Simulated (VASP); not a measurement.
## BeH3: single point with PBE

The system is BeH3.

```xyz
8
Lattice="3.2789 0.0000 0.0000 0.0000 3.2789 0.0000 0.0000 0.0000 3.2789" Properties=species:S:1:pos:R:3 pbc="T T T"
Be    0.0000    0.0000    0.0000
Be    1.6394    1.6394    1.6394
H     0.0000    1.6394    0.8197
H     0.0000    1.6394    2.4592
H     0.8197    0.0000    1.6394
H     2.4592    0.0000    1.6394
H     1.6394    2.4592    0.0000
H     1.6394    0.8197    0.0000
```

```
Program             : VASP 6.6.1
Task                : single point
Functional          : PBE
Potentials or basis : VASP PAW PBE potentials, release 64 (Be, H)
Cutoff              : 600 eV
k mesh              : 12 × 12 × 12
Occupations         : gaussian, width 0.1 eV
Spin                : no spin polarisation
```

```
Pressure               : -0.1 GPa
Band gap on the k mesh : zero (bands 5 and 6 overlap by 6.77 eV)
```

Levels at points of the mesh, in eV from the Fermi level:
```tsv
k point	band 3	band 4	band 5	band 6	band 7	band 8
(0.00, 0.00, 0.00)	-3.01	-1.81	-1.81	-1.81	4.68	8.99
(0.50, 0.00, 0.00)	-0.34	-0.34	0.22	0.22	3.29	3.29
(0.50, 0.50, 0.00)	-6.27	-6.27	1.24	2.34	4.94	4.94
(0.50, 0.50, 0.50)	-5.53	-5.53	-5.53	-5.53	0.43	0.43
```

It took 40 s on 1 thread of Intel Xeon 8481C, on a shared host, peak memory 0.18 GiB.
